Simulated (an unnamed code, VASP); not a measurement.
**Co: VASP beside the unnamed code**

```xyz
1
Lattice="2.2551 0.0000 0.0000 0.0000 2.2551 0.0000 0.0000 0.0000 2.2551" Properties=species:S:1:pos:R:3 pbc="T T T"
Co    0.0000    0.0000    0.0000
```

Alike in both runs: task single point; functional LDA; k mesh 23 × 23 × 23; occupations fermi-dirac, width 0.05 eV; collinear spin.

|  | VASP | unnamed code |
| --- | --- | --- |
| version | VASP 6.6.1 | unnamed code |
| potentials or method | VASP PAW LDA potentials, release 64 (Co_sv) | plane waves (420 eV) with PAW, scalar-relativistic |
| plane-wave cutoff (eV) | 690 | 420 |
| valence electrons in the cell | 17 | 17 |

|  | VASP | unnamed code | unnamed code less VASP |
| --- | --- | --- | --- |
| net moment per atom (μB) | 1.51 | 1.56 | +0.051 |
| size of the moment on the site where the two differ most (μB) | 1.49 | 1.55 | +0.059 |

The unnamed code warns that its potentials were made for another functional, while VASP's fit it. LDA's correlation is that of Perdew and Zunger in VASP and of Perdew and Wang (1992) in the unnamed code. Site moments also hang on the region over which each program counts them.

Time and hardware:

- unnamed code: 3.9 s of wall time on 2 threads of an Arm Neoverse V2.

Each run was timed once on a host shared with other jobs, which can slow it. A time includes anything else that the run computed. The unnamed code was a development build.
